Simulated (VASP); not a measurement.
# Mg7Se (P-6) in VASP: single point with PBE

Aim: the single point of Mg7Se with PBE.

Everything below comes from runs of VASP 6.6.1. Logs are shortened: lines on timing, memory, paths and dates and some standing lists are left out, and cuts for length are marked.

### 1 The cell of the first run

The structure is hexagonal, space group P-6 (No. 174). Conventional cell: a = 6.242 Å, b = 6.242 Å, c = 6.517 Å, α = 90.00°, β = 90.00°, γ = 120.00°. Within 4.2 Å of Mg (site symmetry -6) lie 12 Mg at 3.23 to 4.01 Å and 3 Se at 3.60 Å. Mg (site symmetry 1) has 1 Se at 2.68 Å and 7 Mg at 2.89 to 3.63 Å within 3.7 Å. Se (site symmetry -6) has 9 Mg at 2.68 to 3.60 Å within 3.7 Å.

The cell was generated, and may not be a known phase.

### 2 Single point, PBE

Contents of INCAR:

```
PREC = Accurate ; ENCUT = 600
EDIFF = 1E-6 ; ISMEAR = 0
SIGMA = 0.2 ; LREAL = F
LASPH = T ; NELM = 120
ALGO = Normal ; ISIF = 2
LWAVE = F ; LCHARG = F
GGA = PE ; NBANDS = 20
GGA_COMPAT = F
```

Contents of KPOINTS:

```
regular mesh
0
Gamma
  3 3 3
```

Contents of POSCAR:

```
Mg7Se
1.0
    6.2424766028      0.0000000000      0.0000000000
   -3.1212383014      5.4061433206      0.0000000000
    0.0000000000      0.0000000000      6.5169273944
Mg Se
7 1
Direct
    0.3333333333      0.6666666667      0.5000000000
    0.7494986610      0.6449339641      0.7783397086
    0.3550660359      0.1045646969      0.7783397086
    0.8954353031      0.2505013390      0.7783397086
    0.7494986610      0.6449339641      0.2216602914
    0.3550660359      0.1045646969      0.2216602914
    0.8954353031      0.2505013390      0.2216602914
    0.0000000000      0.0000000000      0.5000000000
```

Potentials or basis: VASP PAW PBE potentials, release 64 (Mg, Se).

Launch:

```bash
$ cat potpaw_PBE.64/Mg/POTCAR potpaw_PBE.64/Se/POTCAR > POTCAR
$ mpirun -np 1 vasp_std > vasp.out
```

OUTCAR:

```text
PREC = Accurate
   ENCUT = 600
   EDIFF = 1E-6
   ISMEAR = 0
   LREAL = F
   LASPH = T
   NELM = 120
   ISIF = 2
   GGA = PE

 ion  position               nearest neighbor table
   1  0.333  0.667  0.500-   3 3.23   6 3.23   4 3.23   7 3.23   2 3.23   5 3.23
   2  0.749  0.645  0.778-   8 2.68   5 2.89   4 3.02   3 3.02   1 3.23   3 3.42   4 3.42   5 3.63

   3  0.355  0.105  0.778-   8 2.68   6 2.89   4 3.02   2 3.02   1 3.23   4 3.42   2 3.42   6 3.63

   4  0.895  0.251  0.778-   8 2.68   7 2.89   3 3.02   2 3.02   1 3.23   3 3.42   2 3.42   7 3.63

   5  0.749  0.645  0.222-   8 2.68   2 2.89   7 3.02   6 3.02   1 3.23   6 3.42   7 3.42   2 3.63

   6  0.355  0.105  0.222-   8 2.68   3 2.89   7 3.02   5 3.02   1 3.23   7 3.42   5 3.42   3 3.63

   7  0.895  0.251  0.222-   8 2.68   4 2.89   6 3.02   5 3.02   1 3.23   6 3.42   5 3.42   4 3.63

   8  0.000  0.000  0.500-   3 2.68   6 2.68   4 2.68   7 2.68   2 2.68   5 2.68

  LATTYP: Found a hexagonal cell.
 ALAT       =     6.2424766028
 C/A-ratio  =     1.0439650493

  Lattice vectors:

 A1 = (   6.2424766028,   0.0000000000,   0.0000000000)
 A2 = (  -3.1212383014,   5.4061433206,   0.0000000000)
 A3 = (   0.0000000000,   0.0000000000,   6.5169273944)

Analysis of symmetry for initial positions (statically):
=====================================================================
 Subroutine PRICEL returns:
 Original cell was already a primitive cell.

 Routine SETGRP: Setting up the symmetry group for a
 hexagonal supercell.

 Subroutine GETGRP returns: Found  6 space group operations
 (whereof  6 operations were pure point group operations)
 out of a pool of 24 trial point group operations.

The static configuration has the point symmetry C_3h.

Analysis of symmetry for dynamics (positions and initial velocities):
=====================================================================
 Subroutine PRICEL returns:
 Original cell was already a primitive cell.

 Routine SETGRP: Setting up the symmetry group for a
 hexagonal supercell.

 Subroutine GETGRP returns: Found  6 space group operations
 (whereof  6 operations were pure point group operations)
 out of a pool of 24 trial point group operations.

The dynamic configuration has the point symmetry C_3h.

 Subroutine INISYM returns: Found  6 space group operations
 (whereof  6 operations are pure point group operations),
 and found     1 'primitive' translations

----------------------------------------------------------------------------------------

                                     Primitive cell

  volume of cell :     219.9315

  direct lattice vectors                    reciprocal lattice vectors
     6.242476603  0.000000000  0.000000000     0.160192831  0.092487374  0.000000000
    -3.121238301  5.406143321  0.000000000     0.000000000  0.184974748  0.000000000
     0.000000000  0.000000000  6.516927394     0.000000000  0.000000000  0.153446546

  length of vectors
     6.242476603  6.242476603  6.516927394     0.184974748  0.184974748  0.153446546

  position of ions in fractional coordinates (direct lattice)
     0.333333333  0.666666667  0.500000000
     0.749498661  0.644933964  0.778339709
     0.355066036  0.104564697  0.778339709
     0.895435303  0.250501339  0.778339709
     0.749498661  0.644933964  0.221660291
     0.355066036  0.104564697  0.221660291
     0.895435303  0.250501339  0.221660291
     0.000000000  0.000000000  0.500000000

  ion indices of the primitive-cell ions
   primitive index   ion index
                 1           1
                 2           2
                 3           3
                 4           4
                 5           5
                 6           6
                 7           7
                 8           8

----------------------------------------------------------------------------------------

 KPOINTS: regular mesh

Automatic generation of k-mesh.
 Grid dimensions read from file:
 generate k-points for:    3    3    3

 Generating k-lattice:

  Cartesian coordinates                     Fractional coordinates (reciprocal lattice)
     0.053397610  0.030829125  0.000000000     0.333333333  0.000000000  0.000000000
     0.000000000  0.061658249  0.000000000     0.000000000  0.333333333  0.000000000
     0.000000000  0.000000000  0.051148849     0.000000000  0.000000000  0.333333333

  Length of vectors
     0.061658249  0.061658249  0.051148849

  Shift w.r.t. Gamma in fractional coordinates (k-lattice)
     0.000000000  0.000000000  0.000000000

 Subroutine IBZKPT returns following result:
 ===========================================

 Found      6 irreducible k-points:

 Following reciprocal coordinates:
            Coordinates               Weight
  0.000000  0.000000  0.000000      1.000000
  0.333333  0.000000  0.000000      6.000000
  0.333333  0.333333  0.000000      2.000000
  0.000000  0.000000  0.333333      2.000000
  0.333333  0.000000  0.333333     12.000000
  0.333333  0.333333  0.333333      4.000000
   k-points           NKPTS =      6   k-points in BZ     NKDIM =      6   number of bands    NBANDS=     20
   number of dos      NEDOS =    301   number of ions     NIONS =      8
   total plane-waves  NPLWV = 135000
   dimension x,y,z NGX =    50 NGY =   50 NGZ =   54
   dimension x,y,z NGXF=   100 NGYF=  100 NGZF=  108
   ions per type =               7   1
   NGX,Y,Z   is equivalent  to a cutoff of  13.32, 13.32, 13.78 a.u.
   NGXF,Y,Z  is equivalent  to a cutoff of  26.63, 26.63, 27.55 a.u.
 SYSTEM =  unknown system
   PREC   = accura    normal or accurate (medium, high low for compatibility)
   ISTART =      0    job   : 0-new  1-cont  2-samecut
   ICHARG =      2    charge: 1-file 2-atom 10-const
   ISPIN  =      1    spin polarized calculation?
   LNONCOLLINEAR =      F non collinear calculations
   LSORBIT =      F    spin-orbit coupling
   LASPH  =      T    aspherical Exc in radial PAW
   ENCUT  =  600.0 eV  44.10 Ry    6.64 a.u.  12.47 12.47 13.02*2*pi/ulx,y,z
   NELM   =    120;   NELMIN=  2; NELMDL= -5     # of ELM steps
   EDIFF  = 0.1E-05   stopping-criterion for ELM
   LREAL  =      F    real-space projection
   EDIFFG = 0.1E-04   stopping-criterion for IOM
   NSW    =      0    number of steps for IOM
   IBRION =     -1    ionic relax: 0-MD 1-quasi-New 2-CG
   NFREE  =      0    steps in history (QN), initial steepest desc. (CG)
   ISIF   =      2    stress and relaxation
   ISYM   =      2    0-nonsym 1-usesym 2-fastsym
   POTIM  = 0.5000    time-step for ionic-motion
   TEBEG  =    0.0;   TEEND  =   0.0 temperature during run
   PSTRESS=    0.0 pullay stress
   NELECT =      20.0000    total number of electrons
   NUPDOWN=      -1.0000    fix difference up-down
   EMIN   =  10.00;   EMAX   =-10.00  energy-range for DOS
   EFERMI =   0.00;   METHOD = LEGACY
   ISMEAR =     0;   SIGMA  =   0.20  broadening in eV -4-tet -1-fermi 0-gaus
   EFERMI_NEDOS =   21; number of points for ismear=-14 and -15
   IALGO  =     38    algorithm
   IMIX   =      4    mixing-type and parameters
     AMIX     =   0.40;   BMIX     =  1.00
     AMIX_MAG =   1.60;   BMIX_MAG =  1.00
  volume/ion in A,a.u.               =      27.49       185.52
  Fermi-wavevector in a.u.,A,eV,Ry     =   0.736189  1.391195  7.373998  0.541974
  Thomas-Fermi vector in A             =   1.829567
   LORBIT       =      0    0 simple, 1 ext, 2 COOP (PROOUT), +10 PAW based schemes
   GGA     = PE    functional components
   LHFCALC =     F    Hartree Fock is set to
   AEXX    =    0.0000 exact exchange contribution
   IVDW    =     0    specifies the selected vdW correction
   LEPSILON=     F    determine dielectric tensor
   LRPA    =     F    only Hartree local field effects (RPA)
 non-spin polarized calculation
 Gauss-broadening in eV      SIGMA  =   0.20
  energy-cutoff  :      600.00
  volume of cell :      219.93
 maximum number of plane-waves:      7382
 NGX is ok and might be reduce to    50

 number of electron      20.0000001 magnetization

 Free energy of the ion-electron system (eV)
  ---------------------------------------------------
  ext. energy  EPLUGINS =         0.00000000
  ---------------------------------------------------
  free energy    TOTEN  =       -13.44935756 eV

  energy without entropy =      -13.38870883  energy(sigma->0) =      -13.41903319

 E-fermi :   1.8114     XC(G=0):  -7.9666

 val. band max:        1.7739627000   @ k =   0.3333   0.3333   0.0000
 cond. band min:       1.8749630434   @ k =   0.3333   0.3333   0.0000
 fundamental gap:      0.1010003434
 Fermi energy:         1.8113578752

 k-point     1 :       0.0000    0.0000    0.0000
  band No.  band energies     occupation
      1     -12.0529      2.00000
      2      -3.3419      2.00000
      3      -3.2142      2.00000
      4      -2.6192      2.00000
      5      -2.6192      2.00000
      6      -0.1806      2.00000
[... 12 lines left out ...]
     19       4.6420      0.00000
     20       4.6420      0.00000

 k-point     2 :       0.3333    0.0000    0.0000
  band No.  band energies     occupation
      1     -12.0413      2.00000
      2      -3.6142      2.00000
      3      -3.2278      2.00000
      4      -2.7673      2.00000
      5      -2.0659      2.00000
      6      -0.5406      2.00000
[... 12 lines left out ...]
     19       5.8479      0.00000
     20       6.1608      0.00000

 k-point     3 :       0.3333    0.3333    0.0000
  band No.  band energies     occupation
      1     -12.0355      2.00000
      2      -3.4850      2.00000
      3      -3.3334      2.00000
      4      -3.1667      2.00000
      5      -1.1869      2.00000
      6      -0.9977      2.00000
[... 12 lines left out ...]
     19       6.1448      0.00000
     20       6.3935      0.00000

 k-point     4 :       0.0000    0.0000    0.3333
  band No.  band energies     occupation
      1     -12.0485      2.00000
      2      -3.9254      2.00000
      3      -2.5801      2.00000
      4      -2.5801      2.00000
      5      -2.3707      2.00000
      6      -1.0399      2.00000
[... 12 lines left out ...]
     19       5.4381      0.00000
     20       6.7097      0.00000

 k-point     5 :       0.3333    0.0000    0.3333
  band No.  band energies     occupation
      1     -12.0374      2.00000
      2      -3.6768      2.00000
      3      -3.3594      2.00000
      4      -2.7125      2.00000
      5      -1.7385      2.00000
      6      -0.8679      2.00000
[... 12 lines left out ...]
     19       5.3739      0.00000
     20       6.0814      0.00000

 k-point     6 :       0.3333    0.3333    0.3333
  band No.  band energies     occupation
      1     -12.0318      2.00000
      2      -3.4817      2.00000
      3      -3.2863      2.00000
      4      -3.2362      2.00000
      5      -1.6828      2.00000
      6      -0.3747      2.00000
[... 12 lines left out ...]
     19       6.0981      0.00000
     20       6.4294      0.00000

------------------------ aborting loop because EDIFF is reached ----------------------------------------

  FORCE on cell =-STRESS in cart. coord.  units (eV):
  Direction    XX          YY          ZZ          XY          YZ          ZX
  --------------------------------------------------------------------------------------
  -------------------------------------------------------------------------------------
  Total        0.1453828      0.1453828      0.9287482      0.0000002     -0.0000000      0.0000000
  in kB        1.0590981      1.0590981      6.7658318      0.0000014     -0.0000000      0.0000000
  external PRESSURE =       2.9613426 kB  Pullay stress =       0.0000000 kB

 VOLUME and BASIS-vectors are now :
 -----------------------------------------------------------------------------
  energy-cutoff  :      600.00
  volume of cell :      219.93
      direct lattice vectors                 reciprocal lattice vectors
     6.242476603  0.000000000  0.000000000     0.160192831  0.092487374  0.000000000
    -3.121238301  5.406143321  0.000000000     0.000000000  0.184974748  0.000000000
     0.000000000  0.000000000  6.516927394     0.000000000  0.000000000  0.153446546

 POSITION                                       TOTAL-FORCE (eV/Angst)
 -----------------------------------------------------------------------------------
     -0.00000      3.60410      3.25846         0.000000      0.000000      0.000000
      2.66574      3.48661      5.07238        -0.051128      0.025939     -0.005325
      1.89012      0.56529      5.07238         0.003100     -0.057247     -0.005325
      4.80786      1.35425      5.07238         0.048028      0.031309     -0.005325
      2.66574      3.48661      1.44454        -0.051128      0.025939      0.005325
      1.89012      0.56529      1.44454         0.003100     -0.057247      0.005325
      4.80786      1.35425      1.44454         0.048028      0.031309      0.005325
      0.00000      0.00000      3.25846         0.000000      0.000000      0.000000
 -----------------------------------------------------------------------------------
    total drift:                               -0.000000     -0.000000      0.000000

  FREE ENERGIE OF THE ION-ELECTRON SYSTEM (eV)
  ---------------------------------------------------
  free  energy   TOTEN  =       -13.4493575579 eV

  energy  without entropy=      -13.3887088312  energy(sigma->0) =      -13.41903319
```

It took 54 s on 1 thread of Intel Xeon 8481C, shared host; peak memory 0.35 GiB.

Results:

- Free energy: -13.4494 eV
- Pressure: 0.3 GPa
- Largest force: 0.058 eV/Å
- Band gap on the k mesh: 0.10 eV

Forces on the atoms (eV/Å):
```
Mg   0.000  0.000  0.000
Mg  -0.051  0.026 -0.005
Mg   0.003 -0.057 -0.005
Mg   0.048  0.031 -0.005
Mg  -0.051  0.026  0.005
Mg   0.003 -0.057  0.005
Mg   0.048  0.031  0.005
Se   0.000  0.000  0.000
```

Levels at points of the mesh, in eV from the valence-band top:
```
           k point  band 8  band 9  band 10  band 11  band 12  band 13
(0.00, 0.00, 0.00)   -0.81   -0.81    -0.62     0.87     0.87     1.45
```

A k mesh can miss the band edges.
